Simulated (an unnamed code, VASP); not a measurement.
## Two plane-wave programs on CdS3

File INCAR:

```
SYSTEM = CdS3
  PREC = Accurate
  ENCUT = 500
  EDIFF = 1E-7
  ISMEAR = 0
  SIGMA = 0.1
  LREAL = .False.
  LASPH = .True.
  NELM = 120
  ALGO = Normal
  ISIF = 3
  LWAVE = .False.
  LCHARG = .False.
  GGA = PE
  IBRION = 2
  NSW = 90
  EDIFFG = -0.04
  GGA_COMPAT = .False.
  NELMIN = 4
```

Contents of KPOINTS:

```
regular mesh
0
Gamma
  3 3 4
  0 0 0
```

The input POSCAR:

```
CdS3
1.0
    6.4075960300      0.0000000000      0.0000000000
   -3.2037980200      5.5491409400      0.0000000000
    0.0000000000      0.0000000000      4.8297095400
Cd S
2 6
Direct
    0.3333333300      0.6666666700      0.7500000000
    0.6666666700      0.3333333300      0.2500000000
    0.1798179900      0.3596359800      0.2500000000
    0.6403640200      0.8201820100      0.2500000000
    0.1798179900      0.8201820100      0.2500000000
    0.8201820100      0.6403640200      0.7500000000
    0.3596359800      0.1798179900      0.7500000000
    0.8201820100      0.1798179900      0.7500000000
```

Input for the unnamed code:

```yaml
crystal:
  lattice:
    - [6.40759603, 0.0, 0.0]
    - [-3.20379802, 5.54914094, 0.0]
    - [0.0, 0.0, 4.82970954]
  atoms:
    - { symbol: Cd, position: [0.33333333, 0.66666667, 0.75] }
    - { symbol: Cd, position: [0.66666667, 0.33333333, 0.25] }
    - { symbol: S, position: [0.17981799, 0.35963598, 0.25] }
    - { symbol: S, position: [0.64036402, 0.82018201, 0.25] }
    - { symbol: S, position: [0.17981799, 0.82018201, 0.25] }
    - { symbol: S, position: [0.82018201, 0.64036402, 0.75] }
    - { symbol: S, position: [0.35963598, 0.17981799, 0.75] }
    - { symbol: S, position: [0.82018201, 0.17981799, 0.75] }
basis:
  ecutwfc: 420
kpoints:
  mp_grid: { grid: [3, 3, 4] }
hamiltonian:
  xc: pbe
scf:
  occupations: { method: gaussian, width: 0.1 }
  lower_state_search: "off"
output:
  forces: true
  stress: true
  eigenvalues: true
relax:
  adjacent_minimum: "off"
  f_tol: 0.04
  max_steps: 70
  cell: { stress_tol: 0.4 }
```

Change from the starting cell: species swapped into the Ce3Ga type (P6_3/mmc, No. 194).

Alike in both runs: task relaxation of cell and atoms; functional PBE; k mesh 3 × 3 × 4; occupations gaussian, width 0.1 eV; no spin polarisation.

|  | VASP | unnamed code |
| --- | --- | --- |
| version | VASP 6.6.1 | unnamed code |
| potentials or method | VASP PAW PBE potentials, release 64 (Cd, S), cutoff 500 eV | scalar-relativistic, plane waves, PAW |
| valence electrons in the cell | 60 | 76 |

The unnamed code gave:

* relaxed volume (Å³/atom): 26.01
* relaxed cell length with the largest relative difference (Å): 5.539

What did VASP give for the same quantities?

Relaxed volume (Å³/atom): 33.37; relaxed cell length with the largest relative difference (Å): 6.607.

One of these differences is far larger than is usual between the two programs; its cause wasn't traced. VASP's potentials hold 60 valence electrons a cell and the unnamed code's 76, so a difference there can come from the potentials and not from the codes.

Noted on VASP's run: the volume moved by over 15 %.

Run times:

|  | unnamed code | VASP |
| --- | --- | --- |
| wall time | 119 s | not given |
| run on | 1 thread | 1 core |
| processor | Arm Neoverse N1 | Intel Xeon 6975P-C (Granite Rapids) |
| launch command | `dft run input.yaml --threads 1 --pin off --max-ram 2560MiB --backend cpu --events-out ev --progress --plain --runs-dir out` | `mpirun -np 1 vasp_std > vasp.out` |

Each time is that of a single run on a host shared with other jobs, which can slow it. The unnamed code's time covers its whole relaxation, of 13 steps. The unnamed code was a development build. These times show the scale of the cost.
